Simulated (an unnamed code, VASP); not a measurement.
# AlBiO4: VASP beside the unnamed code

Contents of INCAR:

```
PREC = Accurate ; ENCUT = 1340
EDIFF = 1E-6 ; ISMEAR = 0
SIGMA = 0.1 ; LREAL = False
LASPH = True ; NELM = 120
ALGO = Normal ; ISIF = 2
LWAVE = False ; LCHARG = False
GGA = PE ; NBANDS = 30
GGA_COMPAT = False
```

The input KPOINTS:

```
Automatic mesh
0
Gamma
  6 6 4
```

The input POSCAR:

```
AlBiO4
1.0
    4.6176844600      0.0000000000      0.0000000000
   -2.3088422300      3.9990320500      0.0000000000
    0.0000000000      0.0000000000      5.4484303600
Al Bi O
1 1 4
Direct
    0.0000000000      0.0000000000      0.0000000000
    0.0000000000      0.0000000000      0.5000000000
    0.0000000000      0.0000000000      0.7568994000
    0.0000000000      0.0000000000      0.2431006000
    0.3333333300      0.6666666700      0.0000000000
    0.6666666700      0.3333333300      0.0000000000
```

Input for the unnamed code:

```yaml
crystal:
  lattice:
    - [4.61768446, 0.0, 0.0]
    - [-2.30884223, 3.99903205, 0.0]
    - [0.0, 0.0, 5.44843036]
  atoms:
    - { symbol: Al, position: [0.0, 0.0, 0.0] }
    - { symbol: Bi, position: [0.0, 0.0, 0.5] }
    - { symbol: O, position: [0.0, 0.0, 0.7568994] }
    - { symbol: O, position: [0.0, 0.0, 0.2431006] }
    - { symbol: O, position: [0.33333333, 0.66666667, 0.0] }
    - { symbol: O, position: [0.66666667, 0.33333333, 0.0] }
basis:
  ecutwfc: 420
kpoints:
  mp_grid: { grid: [6, 6, 4] }
hamiltonian:
  xc: pbe
scf:
  occupations: { method: gaussian, width: 0.1 }
  lower_state_search: "off"
output:
  forces: true
  stress: true
  eigenvalues: true
```

Alike in both runs: task single point; functional PBE; k mesh 6 × 6 × 4; occupations gaussian, width 0.1 eV; no spin polarisation.

|  | VASP | unnamed code |
| --- | --- | --- |
| version | VASP 6.6.1 | unnamed code |
| potentials or method | VASP PAW PBE potentials, release 64 (Al, Bi_d, O_h) | scalar-relativistic, plane waves, PAW |
| plane-wave cutoff (eV) | 1340 | 420 |
| valence electrons in the cell | 42 | 42 |

The unnamed code gave:

- gap on the k mesh at the Fermi level (eV): none
- rms of the force components (eV/Å): 10.484

**Question.** What did VASP give for the same quantities?

**Answer.** gap on the k mesh at the Fermi level (eV): none; rms of the force components (eV/Å): 7.825.

Atom by atom the forces differ by 2.659 eV/Å (rms over components). A gap of «none» marks a metal or a gap that the smearing closes. The functional is the same, so the differences come from potentials, cutoffs and numerics.

Neither program's run includes spin-orbit coupling.

Run times:

|  | VASP | unnamed code |
| --- | --- | --- |
| wall time | not given | 4.9 s |
| run on | 1 core | 1 thread |
| processor | Intel Xeon Platinum 8488C (Sapphire Rapids) | Arm Neoverse V1 |
| launch command | `mpirun -np 1 vasp_std > vasp.out` | `dft run input.yaml --threads 1 --pin off --max-ram 2560MiB --backend cpu --events-out ev --progress --plain --runs-dir out` |

Each time is that of a single run on a host shared with other jobs, which can slow it. A run may also have computed things that aren't shown. The unnamed code was a development build. These times show the scale of the cost.
